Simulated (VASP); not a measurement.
# CuO (Fm-3m) in VASP: single point with PBE+U

Aim: the single point of CuO with PBE+U.

Everything below comes from runs of VASP 6.6.1. Logs are shortened: lines on timing, memory, paths and dates and some standing lists are left out, and cuts for length are marked.

### Step 1. The cell of the first run

Symmetry: Fm-3m, No. 225, cubic system. Conventional cell: a = 4.187 Å, b = 4.187 Å, c = 4.187 Å, α = 90.00°, β = 90.00°, γ = 90.00°. Within 2.8 Å of Cu (site symmetry m-3m) lie 6 O at 2.09 Å. Within 2.8 Å of O (site symmetry m-3m) lie 6 Cu at 2.09 Å.

### Step 2. Single point, PBE+U, collinear spin

File INCAR:

```
SYSTEM = CuO
PREC     = Accurate       ! precision mode
ENCUT    = 820            ! plane-wave cutoff, eV
EDIFF    = 1E-6           ! SCF threshold, eV
ISMEAR   = 0              ! smearing method
SIGMA    = 0.0337         ! smearing width, eV
LREAL    = .FALSE.        ! projectors in reciprocal space
LASPH    = .TRUE.         ! aspherical terms in the spheres
NELM     = 200            ! most SCF steps
ALGO     = Normal         ! electronic algorithm
ISIF     = 2              ! what is computed and relaxed
LWAVE    = .FALSE.        ! write WAVECAR
LCHARG   = .TRUE.         ! write CHGCAR
ISPIN    = 2              ! spin polarisation
MAGMOM   = 0.15 0.15 0.09 0.09 ! initial moments
LORBIT   = 11             ! projections on sites
LMAXMIX  = 4              ! l up to which the mixer works
LDAU     = .TRUE.         ! DFT+U
LDAUTYPE = 2            
LDAUL    = 2 -1           ! shell
LDAUU    = 2.74 0         ! U, eV
LDAUJ    = 0 0          
LDAUPRINT= 1            
GGA      = PE             ! functional
LELF     = .TRUE.         ! ELF
LVHAR    = .TRUE.       
NBANDS   = 37             ! bands
GGA_COMPAT= .FALSE.
```

File KPOINTS:

```
Automatic mesh
0
Gamma
  6 6 4
  0.5 0.5 0.5
```

File POSCAR:

```
CuO
1.0
    2.0932558100      2.0932558100      0.0000000000
   -2.0932558100      2.0932558100      0.0000000000
    0.0000000000      0.0000000000      4.1865116200
Cu O
2 2
Direct
    0.0000000000      0.0000000000      0.0000000000
    0.5000000000      0.5000000000      0.5000000000
    0.0000000000      0.0000000000      0.5000000000
    0.5000000000      0.5000000000      0.0000000000
```

Potentials or basis: VASP PAW PBE potentials, release 64 (Cu_sv_GW, O).

On the command line:

```
> cat potpaw_PBE.64/Cu_sv_GW/POTCAR potpaw_PBE.64/O/POTCAR > POTCAR
> mpirun -np 1 vasp_std > vasp.out
```

OUTCAR:

```text
SYSTEM = CuO
   PREC = Accurate
   ENCUT = 820
   EDIFF = 1E-6
   ISMEAR = 0
   LREAL = .FALSE.
   LASPH = .TRUE.
   NELM = 200
   ISIF = 2
   ISPIN = 2
   LORBIT = 11
   GGA = PE

 ion  position               nearest neighbor table
   1  0.000  0.000  0.000-   3 2.09   4 2.09   3 2.09   4 2.09   4 2.09   4 2.09
   2  0.500  0.500  0.500-   3 2.09   4 2.09   4 2.09   3 2.09   3 2.09   3 2.09
   3  0.000  0.000  0.500-   1 2.09   2 2.09   1 2.09   2 2.09   2 2.09   2 2.09
   4  0.500  0.500  0.000-   1 2.09   2 2.09   2 2.09   1 2.09   1 2.09   1 2.09

  LATTYP: Found a simple tetragonal cell.
 ALAT       =     2.9603107560
 C/A-ratio  =     1.4142135624

  Lattice vectors:

 A1 = (   2.0932558100,   2.0932558100,   0.0000000000)
 A2 = (  -2.0932558100,   2.0932558100,   0.0000000000)
 A3 = (   0.0000000000,   0.0000000000,   4.1865116200)

Analysis of symmetry for initial positions (statically):
=====================================================================
 Subroutine PRICEL returns following result:

  LATTYP: Found a face centered cubic cell.
 ALAT       =     4.1865116200
[... 12 lines left out ...]
 Subroutine GETGRP returns: Found 16 space group operations
 (whereof 16 operations were pure point group operations)
 out of a pool of 16 trial point group operations.

The static configuration has the point symmetry D_4h.

Analysis of symmetry for dynamics (positions and initial velocities):
=====================================================================
 Subroutine PRICEL returns following result:

  LATTYP: Found a face centered cubic cell.
 ALAT       =     4.1865116200
[... 12 lines left out ...]
 Subroutine GETGRP returns: Found 16 space group operations
 (whereof 16 operations were pure point group operations)
 out of a pool of 16 trial point group operations.

[... 214 lines left out ...]
  o =  0.9404  v =  0.0000  0.0000  0.0000  0.0000  0.0000  0.0000 -0.3797  0.0000  0.9251  0.0000      0.0000  0.0000  0.0000  0.0000  0.0000  0.0000  0.0000  0.0000  0.0000  0.0000
  o =  0.9404  v =  0.0000  0.0000  0.0000  0.0000  0.0000  0.0000 -0.9251 -0.0000 -0.3797  0.0000      0.0000  0.0000  0.0000  0.0000  0.0000  0.0000  0.0000  0.0000  0.0000  0.0000
  o =  0.9414  v =  0.0000  0.9808 -0.0000  0.1952  0.0000  0.0000  0.0000  0.0000  0.0000  0.0000      0.0000  0.0000  0.0000  0.0000  0.0000  0.0000  0.0000  0.0000  0.0000  0.0000
  o =  0.9414  v =  0.0000 -0.1952  0.0000  0.9808 -0.0000  0.0000  0.0000  0.0000  0.0000  0.0000      0.0000  0.0000  0.0000  0.0000  0.0000  0.0000  0.0000  0.0000  0.0000  0.0000
  o =  0.9419  v =  1.0000  0.0000  0.0000  0.0000  0.0000  0.0000  0.0000  0.0000  0.0000  0.0000      0.0000  0.0000  0.0000  0.0000  0.0000  0.0000  0.0000  0.0000  0.0000  0.0000

 number of electron      49.9999960 magnetization       0.4444437

 Free energy of the ion-electron system (eV)
  ---------------------------------------------------
  ext. energy  EPLUGINS =         0.00000000
  ---------------------------------------------------
  free energy    TOTEN  =       -16.71586473 eV

  energy without entropy =      -16.71586416  energy(sigma->0) =      -16.71586444

 E-fermi :   6.4607     XC(G=0): -12.9925

 val. band max:        6.3624695185   @ k =   0.4167   0.0833   0.3750
 cond. band min:       6.5574487118   @ k =   0.4167   0.0833   0.3750
 fundamental gap:      0.1949791933
 Fermi energy:         6.4607384553

 spin component 1

 k-point     1 :       0.0833    0.0833    0.1250
  band No.  band energies     occupation
      1    -105.1165      1.00000
      2    -105.1150      1.00000
      3     -62.5627      1.00000
      4     -62.5475      1.00000
      5     -62.5038      1.00000
      6     -62.5030      1.00000
[... 469 lines left out ...]
     36      26.6703      0.00000
     37      30.9842      0.00000
 Fermi energy:         6.4607384553

 spin component 2

 k-point     1 :       0.0833    0.0833    0.1250
  band No.  band energies     occupation
      1    -104.9241      1.00000
      2    -104.9226      1.00000
      3     -62.3597      1.00000
      4     -62.3590      1.00000
      5     -62.3532      1.00000
      6     -62.3524      1.00000
[... 469 lines left out ...]
     36      26.6967      0.00000
     37      30.9676      0.00000

------------------------ aborting loop because EDIFF is reached ----------------------------------------

  FORCE on cell =-STRESS in cart. coord.  units (eV):
  Direction    XX          YY          ZZ          XY          YZ          ZX
  --------------------------------------------------------------------------------------
  -------------------------------------------------------------------------------------
  Total        1.1943173      1.1943173      1.5966290      0.0000000     -0.0000000      0.0000000
  in kB       52.1558961     52.1558961     69.7248654      0.0000000     -0.0000000      0.0000000
  external PRESSURE =      58.0122192 kB  Pullay stress =       0.0000000 kB

 VOLUME and BASIS-vectors are now :
 -----------------------------------------------------------------------------
  energy-cutoff  :      820.00
  volume of cell :       36.69
      direct lattice vectors                 reciprocal lattice vectors
     2.093255810  2.093255810  0.000000000     0.238862349  0.238862349  0.000000000
    -2.093255810  2.093255810  0.000000000    -0.238862349  0.238862349  0.000000000
     0.000000000  0.000000000  4.186511620     0.000000000  0.000000000  0.238862349

 POSITION                                       TOTAL-FORCE (eV/Angst)
 -----------------------------------------------------------------------------------
      0.00000      0.00000      0.00000         0.000000      0.000000      0.000000
      0.00000      2.09326      2.09326        -0.000000      0.000000     -0.000000
      0.00000      0.00000      2.09326         0.000000     -0.000000      0.000000
      0.00000      2.09326      0.00000         0.000000     -0.000000      0.000000
 -----------------------------------------------------------------------------------
    total drift:                               -0.000000      0.000000      0.000000

  FREE ENERGIE OF THE ION-ELECTRON SYSTEM (eV)
  ---------------------------------------------------
  free  energy   TOTEN  =       -16.7158647268 eV

  energy  without entropy=      -16.7158641583  energy(sigma->0) =      -16.71586444

 total charge

# of ion       s       p       d       f       tot
--------------------------------------------------
    1        2.195   6.316   8.951   0.010  17.472
    2        2.195   6.316   8.951   0.010  17.472
    3        1.575   3.365   0.000   0.000   4.939
    4        1.575   3.365   0.000   0.000   4.939
--------------------------------------------------
tot          7.539  19.361  17.902   0.021  44.822

 magnetization (x)

# of ion       s       p       d       f       tot
--------------------------------------------------
    1       -0.001   0.002   0.150   0.000   0.150
    2       -0.001   0.002   0.150   0.000   0.150
    3        0.002   0.068   0.000   0.000   0.070
    4        0.002   0.068   0.000   0.000   0.070
--------------------------------------------------
tot          0.001   0.139   0.299   0.000   0.440
```

stdout:

```text
POSCAR found type information on POSCAR CuO
 POSCAR found :  2 types and       4 ions
 scaLAPACK will be used
 LDA part: xc-table for (Slater+PW92), standard interpolation
 POSCAR, INCAR and KPOINTS ok, starting setup
 FFT: planning ... GRIDC
 FFT: planning ... GRID_SOFT
 FFT: planning ... GRID
 WAVECAR not read
 entering main loop
```

Run time: 86 s. Hardware: 1 thread of AMD EPYC 7R43 (Zen 3), shared host; peak memory 0.19 GiB.

What came out:

```yaml
Free_energy: -16.7159 eV
Pressure: 5.8 GPa
Net_moment: 0.44 μB per cell
Site_moments: Cu +0.15; O +0.07 μB
Valence_electrons_inside_the_program's_atomic_spheres: Cu 17.47; O 4.94
```

Eigenvalues of the final occupation matrices:
```tsv
site	spin	trace	eigenvalues
site 1 d	1	4.56	0.84 0.90 0.94 0.94 0.94
site 1 d	2	4.41	0.77 0.82 0.94 0.94 0.94
site 2 d	1	4.56	0.84 0.90 0.94 0.94 0.94
site 2 d	2	4.41	0.77 0.82 0.94 0.94 0.94
```

Caveat: the k points lie up to 0.38 Å⁻¹ apart; a moment this small can come from the mesh or the smearing.
